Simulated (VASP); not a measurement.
# Mg7VO8 (Fm-3m) in VASP: further runs

Runs on Mg7VO8. Level: PBEsol+U. Tasks: single point.

Program: VASP 6.6.1. These are calculated values, not measurements. Logs are shortened: lines on timing, memory, paths and dates and some standing lists are left out, and cuts for length are marked.

## (1) The cell of the first run

Symmetry: Fm-3m, No. 225, cubic system. Conventional cell: a = 8.427 Å, b = 8.427 Å, c = 8.427 Å, α = 90.00°, β = 90.00°, γ = 90.00°. V (site symmetry m-3m) has 6 O at 2.14 Å within 2.8 Å. Mg (site symmetry mmm) has 6 O at 2.11 Å within 2.8 Å. Within 2.8 Å of Mg (site symmetry m-3m) lie 6 O at 2.08 Å. O (site symmetry -43m) has 6 Mg at 2.11 Å within 2.8 Å. Within 2.8 Å of O (site symmetry 4mm) lie 5 Mg at 2.08 to 2.11 Å and 1 V at 2.14 Å.

## (2) Single point, PBEsol+U, collinear spin, ferromagnetic start

The input, INCAR:

```
PREC = Accurate
ENCUT = 520
EDIFF = 1E-6
ISMEAR = 0
SIGMA = 0.05
LREAL = Auto
LASPH = True
NELM = 150
ALGO = Normal
ISIF = 2
LWAVE = False
LCHARG = True
ISPIN = 2
MAGMOM = 3 0 0 0 0 0 0 0 0 0 0 0 0 0 0 0
LORBIT = 11
LMAXMIX = 4
LDAU = True
LDAUTYPE = 2
LDAUL = 2 -1 -1
LDAUU = 3 0 0
LDAUJ = 0 0 0
LDAUPRINT = 1
GGA = PS
LELF = True
LVHAR = True
NBANDS = 56
```

The input, KPOINTS:

```
Automatic mesh
0
Gamma
  4 4 4
```

The input, POSCAR:

```
Mg7VO8
1.0
    0.0000000000      4.2136000000      4.2136000000
    4.2136000000      0.0000000000      4.2136000000
    4.2136000000      4.2136000000      0.0000000000
V Mg O
1 7 8
Direct
    0.0000000000      1.0000000000      1.0000000000
    0.0000000000      0.0000000000      0.5000000000
    0.0000000000      0.5000000000      0.0000000000
    0.0000000000      0.5000000000      0.5000000000
    0.5000000000      0.0000000000      0.0000000000
    0.5000000000      0.0000000000      0.5000000000
    0.5000000000      0.5000000000      0.0000000000
    0.5000000000      0.5000000000      0.5000000000
    0.2500000000      0.2500000000      0.2500000000
    0.2535382166      0.2535382166      0.7464617834
    0.2535382166      0.7464617834      0.2535382166
    0.2535382166      0.7464617834      0.7464617834
    0.7464617834      0.2535382166      0.2535382166
    0.7464617834      0.2535382166      0.7464617834
    0.7464617834      0.7464617834      0.2535382166
    0.7500000000      0.7500000000      0.7500000000
```

Potentials or basis: VASP PAW PBE potentials, release 64 (V_sv, Mg, O).

Launch:

```console
cat potpaw_PBE.64/V_sv/POTCAR potpaw_PBE.64/Mg/POTCAR potpaw_PBE.64/O/POTCAR > POTCAR
mpirun -np 1 vasp_std > vasp.out
```

OUTCAR:

```text
PREC = Accurate
   ENCUT = 520
   EDIFF = 1E-6
   ISMEAR = 0
   LREAL = Auto
   LASPH = True
   NELM = 150
   ISIF = 2
   ISPIN = 2
   LORBIT = 11
   GGA = PS

 ion  position               nearest neighbor table
   1  0.000  0.000  0.000-  10 2.14  11 2.14  12 2.14  13 2.14  14 2.14  15 2.14   2 2.98   3 2.98
                             5 2.98   2 2.98   4 2.98   6 2.98   3 2.98   4 2.98   7 2.98   5 2.98
   2  0.000  0.000  0.500-   9 2.11  16 2.11  12 2.11  13 2.11  14 2.11  11 2.11   1 2.98   4 2.98
                             6 2.98   1 2.98   3 2.98   5 2.98   3 2.98   4 2.98   8 2.98   5 2.98
   3  0.000  0.500  0.000-   9 2.11  16 2.11  12 2.11  13 2.11  15 2.11  10 2.11   1 2.98   4 2.98
                             7 2.98   2 2.98   4 2.98   8 2.98   1 2.98   2 2.98   5 2.98   5 2.98
   4  0.000  0.500  0.500-   9 2.11  16 2.11  11 2.11  14 2.11  15 2.11  10 2.11   2 2.98   3 2.98
                             8 2.98   1 2.98   3 2.98   7 2.98   1 2.98   2 2.98   6 2.98   6 2.98
   5  0.500  0.000  0.000-   9 2.11  16 2.11  11 2.11  14 2.11  15 2.11  10 2.11   1 2.98   6 2.98
                             7 2.98   2 2.98   6 2.98   8 2.98   3 2.98   7 2.98   8 2.98   1 2.98
   6  0.500  0.000  0.500-   9 2.11  16 2.11  12 2.11  13 2.11  15 2.11  10 2.11   2 2.98   5 2.98
                             8 2.98   1 2.98   5 2.98   7 2.98   4 2.98   7 2.98   8 2.98   1 2.98
   7  0.500  0.500  0.000-   9 2.11  16 2.11  12 2.11  13 2.11  14 2.11  11 2.11   3 2.98   5 2.98
                             8 2.98   4 2.98   6 2.98   8 2.98   1 2.98   5 2.98   6 2.98   1 2.98
   8  0.500  0.500  0.500-  10 2.08  11 2.08  12 2.08  13 2.08  14 2.08  15 2.08   4 2.98   6 2.98
                             7 2.98   3 2.98   5 2.98   7 2.98   2 2.98   5 2.98   6 2.98   2 2.98
   9  0.250  0.250  0.250-   2 2.11   3 2.11   4 2.11   5 2.11   6 2.11   7 2.11
  10  0.254  0.254  0.746-   8 2.08   4 2.11   5 2.11   6 2.11   3 2.11   1 2.14
  11  0.254  0.746  0.254-   8 2.08   4 2.11   5 2.11   7 2.11   2 2.11   1 2.14
  12  0.254  0.746  0.746-   8 2.08   3 2.11   6 2.11   7 2.11   2 2.11   1 2.14
  13  0.746  0.254  0.254-   8 2.08   3 2.11   6 2.11   7 2.11   2 2.11   1 2.14
  14  0.746  0.254  0.746-   8 2.08   4 2.11   5 2.11   7 2.11   2 2.11   1 2.14
  15  0.746  0.746  0.254-   8 2.08   4 2.11   5 2.11   6 2.11   3 2.11   1 2.14
  16  0.750  0.750  0.750-   2 2.11   3 2.11   4 2.11   5 2.11   6 2.11   7 2.11

  LATTYP: Found a face centered cubic cell.
 ALAT       =     8.4272000000

  Lattice vectors:

 A1 = (   0.0000000000,   4.2136000000,   4.2136000000)
 A2 = (   4.2136000000,   0.0000000000,   4.2136000000)
 A3 = (   4.2136000000,   4.2136000000,   0.0000000000)

Analysis of symmetry for initial positions (statically):
=====================================================================
 Subroutine PRICEL returns:
 Original cell was already a primitive cell.

 Routine SETGRP: Setting up the symmetry group for a
 face centered cubic supercell.

 Subroutine GETGRP returns: Found 48 space group operations
 (whereof 48 operations were pure point group operations)
 out of a pool of 48 trial point group operations.

The static configuration has the point symmetry O_h .

Analysis of symmetry for dynamics (positions and initial velocities):
=====================================================================
 Subroutine PRICEL returns:
 Original cell was already a primitive cell.

 Routine SETGRP: Setting up the symmetry group for a
 face centered cubic supercell.

 Subroutine GETGRP returns: Found 48 space group operations
 (whereof 48 operations were pure point group operations)
 out of a pool of 48 trial point group operations.

The dynamic configuration has the point symmetry O_h .

Analysis of structural, dynamic, and magnetic symmetry:
=====================================================================
 Subroutine PRICEL returns:
 Original cell was already a primitive cell.

 Routine SETGRP: Setting up the symmetry group for a
 face centered cubic supercell.

 Subroutine GETGRP returns: Found 48 space group operations
 (whereof 48 operations were pure point group operations)
 out of a pool of 48 trial point group operations.

[... 149 lines left out ...]
  volume of cell :      149.62
 maximum number of plane-waves:      4056
 NGX is ok and might be reduce to    48
   NGX = 23   NGY = 23   NGZ = 23

atom =   1  type =  1  l = 2

 onsite density matrix

spin component  1

  0.8777  0.0000 -0.0000  0.0000  0.0000
  0.0000  0.8777 -0.0000  0.0000  0.0000
 -0.0000 -0.0000  0.1393  0.0000 -0.0000
  0.0000  0.0000  0.0000  0.8777  0.0000
  0.0000  0.0000 -0.0000  0.0000  0.1393

spin component  2

  0.0273 -0.0000 -0.0000 -0.0000 -0.0000
 -0.0000  0.0273 -0.0000  0.0000 -0.0000
 -0.0000 -0.0000  0.1100  0.0000 -0.0000
 -0.0000  0.0000  0.0000  0.0273  0.0000
 -0.0000 -0.0000 -0.0000  0.0000  0.1100

 occupancies and eigenvectors

  o =  0.0273  v =  0.0000  0.0000  0.0000  0.0000  0.0000  1.0000  0.0000  0.0000  0.0000  0.0000      0.0000  0.0000  0.0000  0.0000  0.0000  0.0000  0.0000  0.0000  0.0000  0.0000
  o =  0.0273  v =  0.0000  0.0000  0.0000  0.0000  0.0000  0.0000 -0.9953  0.0000 -0.0967 -0.0000      0.0000  0.0000  0.0000  0.0000  0.0000  0.0000  0.0000  0.0000  0.0000  0.0000
  o =  0.0273  v =  0.0000  0.0000  0.0000  0.0000  0.0000  0.0000  0.0967 -0.0000 -0.9953 -0.0000      0.0000  0.0000  0.0000  0.0000  0.0000  0.0000  0.0000  0.0000  0.0000  0.0000
  o =  0.1100  v =  0.0000  0.0000  0.0000  0.0000  0.0000  0.0000  0.0000  0.0066 -0.0000 -1.0000      0.0000  0.0000  0.0000  0.0000  0.0000  0.0000  0.0000  0.0000  0.0000  0.0000
  o =  0.1100  v =  0.0000  0.0000  0.0000  0.0000  0.0000  0.0000 -0.0000 -1.0000  0.0000 -0.0066      0.0000  0.0000  0.0000  0.0000  0.0000  0.0000  0.0000  0.0000  0.0000  0.0000
  o =  0.1393  v =  0.0000  0.0000  0.0946 -0.0000  0.9955  0.0000  0.0000  0.0000  0.0000  0.0000      0.0000  0.0000  0.0000  0.0000  0.0000  0.0000  0.0000  0.0000  0.0000  0.0000
  o =  0.1393  v =  0.0000  0.0000  0.9955 -0.0000 -0.0946  0.0000  0.0000  0.0000  0.0000  0.0000      0.0000  0.0000  0.0000  0.0000  0.0000  0.0000  0.0000  0.0000  0.0000  0.0000
  o =  0.8777  v =  0.0000 -0.9783  0.0000 -0.2070  0.0000  0.0000  0.0000  0.0000  0.0000  0.0000      0.0000  0.0000  0.0000  0.0000  0.0000  0.0000  0.0000  0.0000  0.0000  0.0000
  o =  0.8777  v =  1.0000  0.0000  0.0000  0.0000  0.0000  0.0000  0.0000  0.0000  0.0000  0.0000      0.0000  0.0000  0.0000  0.0000  0.0000  0.0000  0.0000  0.0000  0.0000  0.0000
  o =  0.8777  v =  0.0000 -0.2070 -0.0000  0.9783  0.0000  0.0000  0.0000  0.0000  0.0000  0.0000      0.0000  0.0000  0.0000  0.0000  0.0000  0.0000  0.0000  0.0000  0.0000  0.0000

 number of electron      74.9999993 magnetization       2.9999766

 Free energy of the ion-electron system (eV)
  ---------------------------------------------------
  ext. energy  EPLUGINS =         0.00000000
  ---------------------------------------------------
  free energy    TOTEN  =      -104.08946796 eV

  energy without entropy =     -104.08946796  energy(sigma->0) =     -104.08946796

 E-fermi :   6.8091     XC(G=0): -11.5402

 val. band max:        6.4334455712   @ k =   0.5000   0.5000   0.0000
 cond. band min:       8.1680740768   @ k =   0.0000   0.0000   0.0000
 fundamental gap:      1.7346285055
 Fermi energy:         6.8091018565

 spin component 1

 k-point     1 :       0.0000    0.0000    0.0000
  band No.  band energies     occupation
      1     -57.2485      1.00000
      2     -31.3136      1.00000
      3     -31.3135      1.00000
      4     -31.3134      1.00000
      5     -13.7361      1.00000
      6     -12.4042      1.00000
[... 405 lines left out ...]
     48      14.3055      0.00000
     49      14.3527      0.00000
 Fermi energy:         6.8091018565

 spin component 2

 k-point     1 :       0.0000    0.0000    0.0000
  band No.  band energies     occupation
      1     -54.7310      1.00000
      2     -28.8260      1.00000
      3     -28.8260      1.00000
      4     -28.8260      1.00000
      5     -13.6990      1.00000
      6     -12.3856      1.00000
[... 405 lines left out ...]
     48      14.4614      0.00000
     49      14.4614      0.00000
 [bands above 49 left out]

------------------------ aborting loop because EDIFF is reached ----------------------------------------

  FORCE on cell =-STRESS in cart. coord.  units (eV):
  Direction    XX          YY          ZZ          XY          YZ          ZX
  --------------------------------------------------------------------------------------
  -------------------------------------------------------------------------------------
  Total        1.7377707      1.7377707      1.7377707     -0.0000000      0.0000000      0.0000000
  in kB       18.6085761     18.6085761     18.6085761     -0.0000000      0.0000000      0.0000000
  external PRESSURE =      18.6085761 kB  Pullay stress =       0.0000000 kB

 VOLUME and BASIS-vectors are now :
 -----------------------------------------------------------------------------
  energy-cutoff  :      520.00
  volume of cell :      149.62
      direct lattice vectors                 reciprocal lattice vectors
     0.000000000  4.213600000  4.213600000    -0.118663376  0.118663376  0.118663376
     4.213600000  0.000000000  4.213600000     0.118663376 -0.118663376  0.118663376
     4.213600000  4.213600000  0.000000000     0.118663376  0.118663376 -0.118663376

 POSITION                                       TOTAL-FORCE (eV/Angst)
 -----------------------------------------------------------------------------------
      0.00000      0.00000      0.00000         0.000000      0.000000      0.000000
      2.10680      2.10680      0.00000         0.000000      0.000000      0.000000
      2.10680      0.00000      2.10680         0.000000      0.000000      0.000000
      4.21360      2.10680      2.10680         0.000000     -0.000000     -0.000000
      0.00000      2.10680      2.10680         0.000000     -0.000000     -0.000000
      2.10680      4.21360      2.10680         0.000000      0.000000     -0.000000
[... 8 lines left out ...]
      4.21360      4.21360      6.29058         0.000000      0.000000     -0.077261
      6.32040      6.32040      6.32040         0.000000     -0.000000      0.000000
 -----------------------------------------------------------------------------------
    total drift:                               -0.000000     -0.000000     -0.000000

  FREE ENERGIE OF THE ION-ELECTRON SYSTEM (eV)
  ---------------------------------------------------
  free  energy   TOTEN  =      -104.0894679610 eV

  energy  without entropy=     -104.0894679610  energy(sigma->0) =     -104.08946796

 total charge

# of ion       s       p       d       tot
------------------------------------------
    1        2.184   6.172   3.186  11.542
    2        0.149   0.180   0.080   0.410
    3        0.149   0.180   0.080   0.410
    4        0.149   0.180   0.080   0.410
    5        0.149   0.180   0.080   0.410
    6        0.149   0.180   0.080   0.410
[... 8 lines left out ...]
   15        1.537   3.541   0.000   5.078
   16        1.537   3.539   0.000   5.076
--------------------------------------------------
tot         15.528  35.765   3.755  55.049

 magnetization (x)

# of ion       s       p       d       tot
------------------------------------------
    1        0.018   0.018   2.598   2.634
    2        0.000  -0.001   0.001   0.001
    3        0.000  -0.001   0.001   0.001
    4        0.000  -0.001   0.001   0.001
    5        0.000  -0.001   0.001   0.001
    6        0.000  -0.001   0.001   0.001
[... 8 lines left out ...]
   15       -0.001   0.008   0.000   0.008
   16       -0.000   0.000   0.000   0.000
--------------------------------------------------
tot          0.015   0.065   2.605   2.684
```

Run time: 11 min. Hardware: 1 thread of Intel Xeon 8259CL, shared host; peak memory 0.45 GiB.

What came out:

| Quantity | Value |
| --- | --- |
| Free energy | -104.0895 eV |
| Pressure | 1.9 GPa |
| Largest force | 0.077 eV/Å |
| Band gap on the k mesh | 1.73 eV (least direct gap 2.20 eV) |
| Net moment | 3.00 μB per cell |
| Site moments | V +2.63; Mg +0.00, -0.00 (each value once); O +0.00, +0.01 (each value once) μB |
| Valence electrons inside the program's atomic spheres | V 11.54; Mg 0.41, 0.43 (each value once); O 5.08 |

Forces on the atoms (eV/Å):
```
V    0.000  0.000  0.000
Mg   0.000  0.000  0.000
Mg   0.000  0.000  0.000
Mg   0.000  0.000  0.000
Mg   0.000  0.000  0.000
Mg   0.000  0.000  0.000
Mg   0.000  0.000  0.000
Mg   0.000  0.000  0.000
O    0.000  0.000  0.000
O    0.000  0.000  0.077
O    0.000  0.077  0.000
O   -0.077  0.000  0.000
O    0.077  0.000  0.000
O    0.000 -0.077  0.000
O    0.000  0.000 -0.077
O    0.000  0.000  0.000
```

Levels at points of the mesh, in eV from the valence-band top:
Spin up:
```csv
k point,band 36,band 37,band 38,band 39,band 40,band 41,band 42,band 43
"(0.00, 0.00, 0.00)",-2.99,-0.47,-0.47,-0.47,1.73,4.19,4.20,4.74
"(0.50, 0.00, 0.00)",-3.35,-0.28,-0.20,-0.20,3.98,3.98,4.09,4.12
"(0.50, 0.50, 0.00)",-3.60,-0.43,0.00,0.00,3.32,4.22,5.00,5.42
```
Spin down:
```
           k point  band 33  band 34  band 35  band 36  band 37  band 38  band 39  band 40
(0.00, 0.00, 0.00)    -3.62    -2.97    -2.97    -2.97     1.88     3.63     3.63     3.63
(0.50, 0.00, 0.00)    -3.41    -3.41    -3.33    -3.33     3.87     4.12     4.12     4.23
(0.50, 0.50, 0.00)    -3.71    -3.62    -3.56    -3.56     3.95     4.39     4.45     4.45
```

Eigenvalues of the final occupation matrices:
| site | spin | trace | eigenvalues |
| --- | --- | --- | --- |
| site 1 d | 1 | 2.91 | 0.14 0.14 0.88 0.88 0.88 |
| site 1 d | 2 | 0.30 | 0.03 0.03 0.03 0.11 0.11 |

Caveat: the PAW data sets were made with another functional, which shifts forces and pressure a little.

## (3) Single point, PBEsol+U, collinear spin, ferromagnetic start

The input, INCAR:

```
  PREC = Accurate
  ENCUT = 520
  EDIFF = 1E-6
  ISMEAR = 0
  SIGMA = 0.05
  LREAL = Auto
  LASPH = T
  NELM = 150
  ALGO = Normal
  ISIF = 2
  LWAVE = F
  LCHARG = F
  ISPIN = 2
  MAGMOM = 2.41 0 0 0 0 0 0 0 0 0.01 0.01 0.01 0.01 0.01 0.01 0
  LORBIT = 11
  LMAXMIX = 4
  LDAU = T
  LDAUTYPE = 2
  LDAUL = 2 -1 -1
  LDAUU = 3 0 0
  LDAUJ = 0 0 0
  LDAUPRINT = 1
  GGA = PS
  NBANDS = 56
```

KPOINTS is that of step 2.

POSCAR is that of step 2.

Potentials or basis: VASP PAW PBE potentials, release 64 (V_sv, Mg, O).

Launch:

```console
cat potpaw_PBE.64/V_sv/POTCAR potpaw_PBE.64/Mg/POTCAR potpaw_PBE.64/O/POTCAR > POTCAR
mpirun -np 1 vasp_std > vasp.out
```

Wall time 9.9 min (1 thread of Intel Xeon 8259CL, shared host); peak memory 0.45 GiB.

It converged, with:

```
Free energy                                           : -104.0895 eV
Pressure                                              : 1.9 GPa
Largest force                                         : 0.077 eV/Å
Band gap on the k mesh                                : 1.73 eV (least direct gap 2.20 eV)
Net moment                                            : 3.00 μB per cell
Site moments                                          : V +2.63; Mg +0.00, -0.00 (each value once); O +0.00, +0.01 (each value once) μB
Valence electrons inside the program's atomic spheres : V 11.54; Mg 0.41, 0.43 (each value once); O 5.08
```

Forces on the atoms (eV/Å):
```
V    0.000  0.000  0.000
Mg   0.000  0.000  0.000
Mg   0.000  0.000  0.000
Mg   0.000  0.000  0.000
Mg   0.000  0.000  0.000
Mg   0.000  0.000  0.000
Mg   0.000  0.000  0.000
Mg   0.000  0.000  0.000
O    0.000  0.000  0.000
O    0.000  0.000  0.077
O    0.000  0.077  0.000
O   -0.077  0.000  0.000
O    0.077  0.000  0.000
O    0.000 -0.077  0.000
O    0.000  0.000 -0.077
O    0.000  0.000  0.000
```

Levels at points of the mesh, in eV from the valence-band top:
Spin up:
| k point | band 37 | band 38 | band 39 | band 40 | band 41 | band 42 |
| --- | --- | --- | --- | --- | --- | --- |
| (0.00, 0.00, 0.00) | -0.47 | -0.47 | -0.47 | 1.73 | 4.19 | 4.20 |
| (0.50, 0.00, 0.00) | -0.28 | -0.20 | -0.20 | 3.98 | 3.98 | 4.09 |
| (0.50, 0.50, 0.00) | -0.43 | 0.00 | 0.00 | 3.32 | 4.22 | 5.00 |
Spin down:
```
           k point  band 33  band 34  band 35  band 36  band 37  band 38  band 39  band 40
(0.00, 0.00, 0.00)    -3.62    -2.97    -2.97    -2.97     1.88     3.63     3.63     3.63
(0.50, 0.00, 0.00)    -3.41    -3.41    -3.33    -3.33     3.87     4.12     4.12     4.23
(0.50, 0.50, 0.00)    -3.71    -3.62    -3.56    -3.56     3.95     4.39     4.45     4.45
```

Eigenvalues of the final occupation matrices:
| site | spin | trace | eigenvalues |
| --- | --- | --- | --- |
| site 1 d | 1 | 2.91 | 0.14 0.14 0.88 0.88 0.88 |
| site 1 d | 2 | 0.30 | 0.03 0.03 0.03 0.11 0.11 |

Caveat: the PAW data sets were made with another functional, which shifts forces and pressure a little. The state reached can hang on the start; a lower one may exist.

(Continued in part 2 of 2.)
